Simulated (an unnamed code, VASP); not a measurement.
Two plane-wave programs on ZnCu

File INCAR:

```
ALGO = Fast
EDIFF = 1E-7
ENCUT = 520
GGA = PE
ISIF = 2
ISMEAR = 0
LASPH = T
LCHARG = F
LREAL = F
LWAVE = F
NBANDS = 18
NELM = 80
PREC = Accurate
SIGMA = 0.15
```

The input KPOINTS:

```
k-points
0
Gamma
  18 18 18
```

POSCAR

```
ZnCu
1.0
    3.1992911518      0.0000000000      0.0000000000
    0.0000000000      3.1992911518      0.0000000000
    0.0000000000      0.0000000000      2.4954470984
Zn Cu
1 1
Direct
    0.5000000000      0.5000000000      0.5000000000
    0.0000000000      0.0000000000      0.0000000000
```

Input for the unnamed code:

```yaml
crystal:
  lattice:
    - [3.1992911518, 0.0, 0.0]
    - [0.0, 3.1992911518, 0.0]
    - [0.0, 0.0, 2.4954470984]
  atoms:
    - { symbol: Zn, position: [0.5, 0.5, 0.5] }
    - { symbol: Cu, position: [0.0, 0.0, 0.0] }
basis:
  ecutwfc: 420
kpoints:
  mp_grid: { grid: [18, 18, 18] }
hamiltonian:
  xc: pbe
scf:
  occupations: { method: gaussian, width: 0.15 }
output:
  forces: true
  stress: true
  eigenvalues: true
```

Alike in both runs: task single point; functional PBE; k mesh 18 × 18 × 18; occupations gaussian, width 0.15 eV; no spin polarisation.

|  | VASP | unnamed code |
| --- | --- | --- |
| version | VASP 6.6.1 | unnamed code |
| potentials or method | VASP PAW PBE potentials, release 64 (Zn, Cu) | scalar-relativistic, plane waves, PAW |
| plane-wave cutoff (eV) | 520 | 420 |
| valence electrons in the cell | 23 | 31 |

```csv
,VASP,unnamed code,unnamed code less VASP
gap on the k mesh at the Fermi level (eV),none,none,-
pressure (GPa),5.8,5.2,-0.61
"traceless stress, the component that is largest in VASP (GPa)",12.75,12.63,-0.124
```

A gap of «none» marks a metal or a gap that the smearing closes. VASP's potentials hold 23 valence electrons a cell and the unnamed code's 31, so a difference there can come from the potentials and not from the codes.

Cost of the runs:

|  | unnamed code | VASP |
| --- | --- | --- |
| wall time | 25 s | not given |
| run on | 1 thread | 1 core |
| processor | Arm Neoverse N1 | virtual AMD Turin |
| launch command | `dft run input.yaml --threads 1 --pin off --max-ram 2560MiB --backend cpu --events-out ev --progress --plain --runs-dir out` | `mpirun -np 1 vasp_std > vasp.out` |

Each time is that of a single run on a shared host, so it is rough. A run may also have computed things that aren't shown. The unnamed code was a development build.
